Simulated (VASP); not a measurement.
# Ga4AsP3 (P-4m2) in VASP: further runs

Ga4AsP3 is run at these levels: PBE; tasks: single point.

All numbers are computed with VASP 6.6.1; they aren't measurements. Logs are shortened: lines on timing, memory, paths and dates and some standing lists are left out, and cuts for length are marked.

### 1 The cell of the first run

It takes space group P-4m2 (No. 115, tetragonal). Conventional cell: a = 3.857 Å, b = 3.857 Å, c = 10.889 Å, α = 90.00°, β = 90.00°, γ = 90.00°. P (site symmetry 2mm) has 4 Ga at 2.35 Å within 3.1 Å. Within 3.1 Å of P (site symmetry -4m2) lie 4 Ga at 2.35 Å. Within 3.1 Å of Ga (site symmetry 2mm) lie 4 P at 2.35 Å. Within 3.1 Å of Ga (site symmetry 2mm) lie 2 P at 2.35 Å and 2 As at 2.41 Å. As (site symmetry -4m2) has 4 Ga at 2.41 Å within 3.2 Å.

### 2 Single point, PBE (20.24 Å³/atom)

INCAR

```
SYSTEM = Ga4AsP3
PREC     = Accurate       ! precision mode
ENCUT    = 520            ! plane-wave cutoff, eV
EDIFF    = 1E-7           ! SCF threshold, eV
ISMEAR   = 0              ! smearing method
SIGMA    = 0.01           ! smearing width, eV
LREAL    = .False.        ! projectors in reciprocal space
LASPH    = .True.         ! aspherical terms in the spheres
NELM     = 100            ! most SCF steps
ALGO     = Normal         ! electronic algorithm
ISIF     = 2              ! what is computed and relaxed
LWAVE    = .False.        ! write WAVECAR
LCHARG   = .False.        ! write CHGCAR
GGA      = PE             ! functional
NBANDS   = 46             ! bands
```

KPOINTS

```
regular mesh
0
Gamma
  6 6 2
  0 0 0
```

POSCAR

```
Ga4AsP3
1.0
    3.8565087253      0.0000000000      0.0000000000
    0.0000000000      3.8565087253      0.0000000000
    0.0000000000      0.0000000000     10.8888599473
P Ga As
3 4 1
Direct
    0.0000000000      0.0000000000      0.2453467231
    0.5000000000      0.5000000000      0.0000000000
    0.0000000000      0.0000000000      0.7546532769
    0.0000000000      0.5000000000      0.1225756545
    0.5000000000      0.0000000000      0.8774243455
    0.0000000000      0.5000000000      0.6320221436
    0.5000000000      0.0000000000      0.3679778564
    0.5000000000      0.5000000000      0.5000000000
```

Potentials or basis: VASP PAW PBE potentials, release 64 (P, Ga_d, As).

Run with:

```sh
> cat potpaw_PBE.64/P/POTCAR potpaw_PBE.64/Ga_d/POTCAR potpaw_PBE.64/As/POTCAR > POTCAR
> mpirun -np 1 vasp_std > vasp.out
```

OUTCAR:

```text
SYSTEM = Ga4AsP3
   PREC = Accurate
   ENCUT = 520
   EDIFF = 1E-7
   ISMEAR = 0
   LREAL = .False.
   LASPH = .True.
   NELM = 100
   ISIF = 2
   GGA = PE

 ion  position               nearest neighbor table
   1  0.000  0.000  0.245-   7 2.35   7 2.35   4 2.35   4 2.35
   2  0.500  0.500  0.000-   4 2.35   5 2.35   5 2.35   4 2.35
   3  0.000  0.000  0.755-   6 2.35   6 2.35   5 2.35   5 2.35
   4  0.000  0.500  0.123-   2 2.35   2 2.35   1 2.35   1 2.35
   5  0.500  0.000  0.877-   2 2.35   2 2.35   3 2.35   3 2.35
   6  0.000  0.500  0.632-   3 2.35   3 2.35   8 2.41   8 2.41
   7  0.500  0.000  0.368-   1 2.35   1 2.35   8 2.41   8 2.41
   8  0.500  0.500  0.500-   6 2.41   7 2.41   7 2.41   6 2.41

  LATTYP: Found a simple tetragonal cell.
 ALAT       =     3.8565087253
 C/A-ratio  =     2.8235019607

  Lattice vectors:

 A1 = (   3.8565087253,   0.0000000000,   0.0000000000)
 A2 = (   0.0000000000,   3.8565087253,   0.0000000000)
 A3 = (   0.0000000000,   0.0000000000,  10.8888599473)

Analysis of symmetry for initial positions (statically):
=====================================================================
 Subroutine PRICEL returns:
 Original cell was already a primitive cell.

 Routine SETGRP: Setting up the symmetry group for a
 simple tetragonal supercell.

 Subroutine GETGRP returns: Found  8 space group operations
 (whereof  8 operations were pure point group operations)
 out of a pool of 16 trial point group operations.

The static configuration has the point symmetry D_2d.

Analysis of symmetry for dynamics (positions and initial velocities):
=====================================================================
 Subroutine PRICEL returns:
 Original cell was already a primitive cell.

 Routine SETGRP: Setting up the symmetry group for a
 simple tetragonal supercell.

 Subroutine GETGRP returns: Found  8 space group operations
 (whereof  8 operations were pure point group operations)
 out of a pool of 16 trial point group operations.

The dynamic configuration has the point symmetry D_2d.

 Subroutine INISYM returns: Found  8 space group operations
 (whereof  8 operations are pure point group operations),
 and found     1 'primitive' translations

----------------------------------------------------------------------------------------

                                     Primitive cell

  volume of cell :     161.9463

[... 100 lines left out ...]
   NFREE  =      0    steps in history (QN), initial steepest desc. (CG)
   ISIF   =      2    stress and relaxation
   ISYM   =      2    0-nonsym 1-usesym 2-fastsym
   POTIM  = 0.5000    time-step for ionic-motion
   TEBEG  =    0.0;   TEEND  =   0.0 temperature during run
   PSTRESS=    0.0 pullay stress
   NELECT =      72.0000    total number of electrons
   NUPDOWN=      -1.0000    fix difference up-down
   EMIN   =  10.00;   EMAX   =-10.00  energy-range for DOS
   EFERMI =   0.00;   METHOD = LEGACY
   ISMEAR =     0;   SIGMA  =   0.01  broadening in eV -4-tet -1-fermi 0-gaus
   EFERMI_NEDOS =   21; number of points for ismear=-14 and -15
   IALGO  =     38    algorithm
   IMIX   =      4    mixing-type and parameters
     AMIX     =   0.40;   BMIX     =  1.00
     AMIX_MAG =   1.60;   BMIX_MAG =  1.00
  volume/ion in A,a.u.               =      20.24       136.61
  Fermi-wavevector in a.u.,A,eV,Ry     =   1.249478  2.361171 21.241354  1.561196
  Thomas-Fermi vector in A             =   2.383517
   LORBIT       =      0    0 simple, 1 ext, 2 COOP (PROOUT), +10 PAW based schemes
   GGA     = PE    functional components
   LHFCALC =     F    Hartree Fock is set to
   AEXX    =    0.0000 exact exchange contribution
   IVDW    =     0    specifies the selected vdW correction
   LEPSILON=     F    determine dielectric tensor
   LRPA    =     F    only Hartree local field effects (RPA)
 non-spin polarized calculation
 Gauss-broadening in eV      SIGMA  =   0.01
  energy-cutoff  :      520.00
  volume of cell :      161.95
 maximum number of plane-waves:      4380
 NGX is ok and might be reduce to    30
   NGX = 15   NGY = 15   NGZ = 41

 number of electron      72.0000016 magnetization

 Free energy of the ion-electron system (eV)
  ---------------------------------------------------
  ext. energy  EPLUGINS =         0.00000000
  ---------------------------------------------------
  free energy    TOTEN  =       -35.41960489 eV

  energy without entropy =      -35.41960489  energy(sigma->0) =      -35.41960489

 E-fermi :   4.8843     XC(G=0):  -9.8976

 val. band max:        4.7776697682   @ k =   0.0000   0.0000   0.0000
 cond. band min:       6.1572708907   @ k =   0.5000   0.5000   0.0000
 fundamental gap:      1.3796011225
 Fermi energy:         4.8842602142

 k-point     1 :       0.0000    0.0000    0.0000
  band No.  band energies     occupation
      1     -10.0598      2.00000
      2     -10.0056      2.00000
      3      -9.9956      2.00000
      4      -9.9386      2.00000
      5      -9.9386      2.00000
      6      -9.9255      2.00000
[... 969 lines left out ...]
     45      13.1509      0.00000
     46      13.3016      0.00000

------------------------ aborting loop because EDIFF is reached ----------------------------------------

  FORCE on cell =-STRESS in cart. coord.  units (eV):
  Direction    XX          YY          ZZ          XY          YZ          ZX
  --------------------------------------------------------------------------------------
  -------------------------------------------------------------------------------------
  Total        5.2694084      5.2694084      5.2649535      0.0000000      0.0000000      0.0000000
  in kB       52.1316411     52.1316411     52.0875673      0.0000000      0.0000000      0.0000000
  external PRESSURE =      52.1169498 kB  Pullay stress =       0.0000000 kB

 VOLUME and BASIS-vectors are now :
 -----------------------------------------------------------------------------
  energy-cutoff  :      520.00
  volume of cell :      161.95
      direct lattice vectors                 reciprocal lattice vectors
     3.856508725  0.000000000  0.000000000     0.259301890  0.000000000  0.000000000
     0.000000000  3.856508725  0.000000000     0.000000000  0.259301890  0.000000000
     0.000000000  0.000000000 10.888859947     0.000000000  0.000000000  0.091836979

 POSITION                                       TOTAL-FORCE (eV/Angst)
 -----------------------------------------------------------------------------------
      0.00000      0.00000      2.67155         0.000000      0.000000      0.007431
      1.92825      1.92825      0.00000         0.000000     -0.000000      0.000000
      0.00000      0.00000      8.21731         0.000000     -0.000000     -0.007431
      0.00000      1.92825      1.33471         0.000000     -0.000000      0.001073
      1.92825      0.00000      9.55415        -0.000000     -0.000000     -0.001073
      0.00000      1.92825      6.88200         0.000000     -0.000000      0.044238
      1.92825      0.00000      4.00686         0.000000     -0.000000     -0.044238
      1.92825      1.92825      5.44443         0.000000      0.000000      0.000000
 -----------------------------------------------------------------------------------
    total drift:                                0.000000      0.000000      0.000000

  FREE ENERGIE OF THE ION-ELECTRON SYSTEM (eV)
  ---------------------------------------------------
  free  energy   TOTEN  =       -35.4196048898 eV

  energy  without entropy=      -35.4196048898  energy(sigma->0) =      -35.41960489
```

OSZICAR:

```text
N       E                     dE             d eps       ncg     rms          rms(c)
DAV:   1     0.652385276389E+03    0.65239E+03   -0.32728E+04  1970   0.233E+03
DAV:   2     0.715004103367E+02   -0.58088E+03   -0.55860E+03  1960   0.616E+02
DAV:   3    -0.299177846065E+02   -0.10142E+03   -0.98444E+02  2146   0.176E+02
DAV:   4    -0.361967903031E+02   -0.62790E+01   -0.62355E+01  2270   0.439E+01
DAV:   5    -0.364146814203E+02   -0.21789E+00   -0.21752E+00  2504   0.790E+00    0.821E+00
DAV:   6    -0.355110508996E+02    0.90363E+00   -0.16787E+00  2702   0.143E+01    0.496E+00
DAV:   7    -0.354204592067E+02    0.90592E-01   -0.97931E-01  2192   0.433E+00    0.174E+00
DAV:   8    -0.354191621846E+02    0.12970E-02   -0.18285E-01  2438   0.549E+00    0.263E-01
DAV:   9    -0.354187821181E+02    0.38007E-03   -0.22430E-02  2250   0.295E+00    0.107E-01
DAV:  10    -0.354192244247E+02   -0.44231E-03   -0.45452E-03  2600   0.907E-01    0.621E-02
DAV:  11    -0.354195374748E+02   -0.31305E-03   -0.12495E-03  2116   0.363E-01    0.225E-02
DAV:  12    -0.354196031393E+02   -0.65664E-04   -0.25907E-04  2254   0.105E-01    0.149E-02
DAV:  13    -0.354196021412E+02    0.99805E-06   -0.14540E-05  2486   0.717E-02    0.685E-03
DAV:  14    -0.354196043054E+02   -0.21642E-05   -0.10863E-05  2386   0.342E-02    0.246E-03
DAV:  15    -0.354196047118E+02   -0.40638E-06   -0.39907E-06  2302   0.394E-02    0.831E-04
DAV:  16    -0.354196048127E+02   -0.10095E-06   -0.33882E-07  1674   0.791E-03    0.517E-04
DAV:  17    -0.354196048898E+02   -0.77096E-07   -0.11844E-07  1208   0.523E-03
   1 F= -.35419605E+02 E0= -.35419605E+02  d E =-.712285E-53
```

It took 3.1 min on 1 thread of Intel Xeon Platinum 8488C (Sapphire Rapids), shared host; peak memory 0.32 GiB.

Results:

```yaml
Free_energy: -35.4196 eV
Pressure: 5.2 GPa
Largest_force: 0.044 eV/Å
Band_gap_on_the_k_mesh: 1.38 eV (least direct gap 1.47 eV)
```

Forces in eV/Å, atoms in the order of the input:
```
P    0.000  0.000  0.007
P    0.000  0.000  0.000
P    0.000  0.000 -0.007
Ga   0.000  0.000  0.001
Ga   0.000  0.000 -0.001
Ga   0.000  0.000  0.044
Ga   0.000  0.000 -0.044
As   0.000  0.000  0.000
```

Caveat: the cell stands under pressure. A k mesh can miss the band edges.

### 3 Single point, PBE

This run uses another cell than the first one, of 20.85 Å³/atom.

INCAR

```
PREC = Accurate
ENCUT = 520
EDIFF = 1E-7
ISMEAR = 0
SIGMA = 0.01
LREAL = False
LASPH = True
NELM = 60
ALGO = Normal
ISIF = 2
LWAVE = False
LCHARG = False
GGA = PE
NBANDS = 46
```

KPOINTS

```
regular mesh
0
Gamma
  6 6 2
```

POSCAR

```
Ga4AsP3
1.0
    3.8939028359      0.0000000000      0.0000000000
    0.0000000000      3.8939028359      0.0000000000
    0.0000000000      0.0000000000     10.9986681333
P Ga As
3 4 1
Direct
    0.0000000000      0.0000000000      0.2457075637
    0.5000000000      0.5000000000      0.0000000000
    0.0000000000      0.0000000000      0.7542924363
    0.0000000000      0.5000000000      0.1227669778
    0.5000000000      0.0000000000      0.8772330222
    0.0000000000      0.5000000000      0.6315730436
    0.5000000000      0.0000000000      0.3684269564
    0.5000000000      0.5000000000      0.5000000000
```

Potentials or basis: VASP PAW PBE potentials, release 64 (P, Ga_d, As).

Run with:

```sh
> cat potpaw_PBE.64/P/POTCAR potpaw_PBE.64/Ga_d/POTCAR potpaw_PBE.64/As/POTCAR > POTCAR
> mpirun -np 1 vasp_std > vasp.out
```

OUTCAR:

```text
PREC = Accurate
   ENCUT = 520
   EDIFF = 1E-7
   ISMEAR = 0
   LREAL = False
   LASPH = True
   NELM = 60
   ISIF = 2
   GGA = PE

 ion  position               nearest neighbor table
   1  0.000  0.000  0.246-   7 2.37   7 2.37   4 2.37   4 2.37
   2  0.500  0.500  0.000-   4 2.37   5 2.37   5 2.37   4 2.37
   3  0.000  0.000  0.754-   6 2.37   6 2.37   5 2.37   5 2.37
   4  0.000  0.500  0.123-   2 2.37   2 2.37   1 2.37   1 2.37
   5  0.500  0.000  0.877-   2 2.37   2 2.37   3 2.37   3 2.37
   6  0.000  0.500  0.632-   3 2.37   3 2.37   8 2.43   8 2.43
   7  0.500  0.000  0.368-   1 2.37   1 2.37   8 2.43   8 2.43
   8  0.500  0.500  0.500-   6 2.43   7 2.43   7 2.43   6 2.43

  LATTYP: Found a simple tetragonal cell.
 ALAT       =     3.8939028359
 C/A-ratio  =     2.8245872064

  Lattice vectors:

 A1 = (   3.8939028359,   0.0000000000,   0.0000000000)
 A2 = (   0.0000000000,   3.8939028359,   0.0000000000)
 A3 = (   0.0000000000,   0.0000000000,  10.9986681333)

Analysis of symmetry for initial positions (statically):
=====================================================================
 Subroutine PRICEL returns:
 Original cell was already a primitive cell.

 Routine SETGRP: Setting up the symmetry group for a
 simple tetragonal supercell.

 Subroutine GETGRP returns: Found  8 space group operations
 (whereof  8 operations were pure point group operations)
 out of a pool of 16 trial point group operations.

The static configuration has the point symmetry D_2d.

Analysis of symmetry for dynamics (positions and initial velocities):
=====================================================================
 Subroutine PRICEL returns:
 Original cell was already a primitive cell.

 Routine SETGRP: Setting up the symmetry group for a
[... 135 lines left out ...]
  Fermi-wavevector in a.u.,A,eV,Ry     =   1.237321  2.338197 20.830004  1.530962
  Thomas-Fermi vector in A             =   2.371893
   LORBIT       =      0    0 simple, 1 ext, 2 COOP (PROOUT), +10 PAW based schemes
   GGA     = PE    functional components
   LHFCALC =     F    Hartree Fock is set to
   AEXX    =    0.0000 exact exchange contribution
   IVDW    =     0    specifies the selected vdW correction
   LEPSILON=     F    determine dielectric tensor
   LRPA    =     F    only Hartree local field effects (RPA)
 non-spin polarized calculation
 Gauss-broadening in eV      SIGMA  =   0.01
  energy-cutoff  :      520.00
  volume of cell :      166.77
 maximum number of plane-waves:      4524
 NGX is ok and might be reduce to    30
   NGX = 15   NGY = 15   NGZ = 41

 number of electron      71.9999970 magnetization

 Free energy of the ion-electron system (eV)
  ---------------------------------------------------
  ext. energy  EPLUGINS =         0.00000000
  ---------------------------------------------------
  free energy    TOTEN  =       -35.53566372 eV

  energy without entropy =      -35.53566372  energy(sigma->0) =      -35.53566372

 E-fermi :   4.5514     XC(G=0):  -9.7636

 val. band max:        4.4779713557   @ k =   0.0000   0.0000   0.0000
 cond. band min:       5.8981465785   @ k =   0.0000   0.0000   0.0000
 fundamental gap:      1.4201752228
 Fermi energy:         4.5514135497

 k-point     1 :       0.0000    0.0000    0.0000
  band No.  band energies     occupation
      1     -10.2902      2.00000
      2     -10.2406      2.00000
      3     -10.2343      2.00000
      4     -10.1806      2.00000
      5     -10.1806      2.00000
      6     -10.1707      2.00000
[... 969 lines left out ...]
     45      12.7594      0.00000
     46      12.8941      0.00000

------------------------ aborting loop because EDIFF is reached ----------------------------------------

  FORCE on cell =-STRESS in cart. coord.  units (eV):
  Direction    XX          YY          ZZ          XY          YZ          ZX
  --------------------------------------------------------------------------------------
  -------------------------------------------------------------------------------------
  Total        2.7012401      2.7012401      2.6796523      0.0000000     -0.0000000      0.0000000
  in kB       25.9515591     25.9515591     25.7441590      0.0000000     -0.0000000      0.0000000
  external PRESSURE =      25.8824258 kB  Pullay stress =       0.0000000 kB

 VOLUME and BASIS-vectors are now :
 -----------------------------------------------------------------------------
  energy-cutoff  :      520.00
  volume of cell :      166.77
      direct lattice vectors                 reciprocal lattice vectors
     3.893902836  0.000000000  0.000000000     0.256811750  0.000000000  0.000000000
     0.000000000  3.893902836  0.000000000     0.000000000  0.256811750  0.000000000
     0.000000000  0.000000000 10.998668133     0.000000000  0.000000000  0.090920099

 POSITION                                       TOTAL-FORCE (eV/Angst)
 -----------------------------------------------------------------------------------
      0.00000      0.00000      2.70246        -0.000000      0.000000     -0.007144
      1.94695      1.94695      0.00000        -0.000000      0.000000      0.000000
      0.00000      0.00000      8.29621         0.000000      0.000000      0.007144
      0.00000      1.94695      1.35027         0.000000      0.000000     -0.002051
      1.94695      0.00000      9.64839        -0.000000      0.000000      0.002051
      0.00000      1.94695      6.94646        -0.000000      0.000000      0.075682
      1.94695      0.00000      4.05221        -0.000000      0.000000     -0.075682
      1.94695      1.94695      5.49933        -0.000000     -0.000000      0.000000
 -----------------------------------------------------------------------------------
    total drift:                                0.000000     -0.000000     -0.000000

  FREE ENERGIE OF THE ION-ELECTRON SYSTEM (eV)
  ---------------------------------------------------
  free  energy   TOTEN  =       -35.5356637173 eV

  energy  without entropy=      -35.5356637173  energy(sigma->0) =      -35.53566372
```

OSZICAR:

```text
N       E                     dE             d eps       ncg     rms          rms(c)
DAV:   1     0.655436116248E+03    0.65544E+03   -0.32660E+04  1948   0.230E+03
DAV:   2     0.727080903468E+02   -0.58273E+03   -0.56036E+03  1942   0.614E+02
DAV:   3    -0.296675090155E+02   -0.10238E+03   -0.99414E+02  2132   0.176E+02
DAV:   4    -0.363045591609E+02   -0.66371E+01   -0.65934E+01  2308   0.441E+01
DAV:   5    -0.364980866972E+02   -0.19353E+00   -0.19321E+00  2488   0.762E+00    0.800E+00
DAV:   6    -0.356176878614E+02    0.88040E+00   -0.16807E+00  2646   0.138E+01    0.480E+00
DAV:   7    -0.355358589132E+02    0.81829E-01   -0.91906E-01  2208   0.411E+00    0.166E+00
DAV:   8    -0.355352187840E+02    0.64013E-03   -0.17226E-01  2404   0.514E+00    0.229E-01
DAV:   9    -0.355347613878E+02    0.45740E-03   -0.20672E-02  2400   0.275E+00    0.987E-02
DAV:  10    -0.355352471361E+02   -0.48575E-03   -0.42889E-03  2520   0.810E-01    0.619E-02
DAV:  11    -0.355355790966E+02   -0.33196E-03   -0.11140E-03  2190   0.305E-01    0.234E-02
DAV:  12    -0.355356585743E+02   -0.79478E-04   -0.17261E-04  2294   0.838E-02    0.144E-02
DAV:  13    -0.355356611010E+02   -0.25267E-05   -0.19966E-05  2442   0.356E-02    0.663E-03
DAV:  14    -0.355356633396E+02   -0.22386E-05   -0.85451E-06  2030   0.194E-02    0.233E-03
DAV:  15    -0.355356636997E+02   -0.36016E-06   -0.19097E-06  2418   0.139E-02    0.111E-03
DAV:  16    -0.355356637173E+02   -0.17570E-07   -0.10132E-07  1224   0.718E-03
   1 F= -.35535664E+02 E0= -.35535664E+02  d E =-.589302E-27
```

stdout:

```text
POSCAR found type information on POSCAR P GaAs
 POSCAR found :  3 types and       8 ions
 scaLAPACK will be used
 LDA part: xc-table for (Slater+PW92), standard interpolation
 POSCAR, INCAR and KPOINTS ok, starting setup
 FFT: planning ... GRIDC
 FFT: planning ... GRID_SOFT
 FFT: planning ... GRID
 WAVECAR not read
 entering main loop
```

Run time: 3.5 min. Hardware: 1 thread of Intel Xeon Platinum 8488C (Sapphire Rapids), shared host; peak memory 0.32 GiB.

What came out:

```
Free energy            : -35.5357 eV
Pressure               : 2.6 GPa
Largest force          : 0.076 eV/Å
Band gap on the k mesh : 1.42 eV
```

Forces on the atoms (eV/Å):
```
P    0.000  0.000 -0.007
P    0.000  0.000  0.000
P    0.000  0.000  0.007
Ga   0.000  0.000 -0.002
Ga   0.000  0.000  0.002
Ga   0.000  0.000  0.076
Ga   0.000  0.000 -0.076
As   0.000  0.000  0.000
```
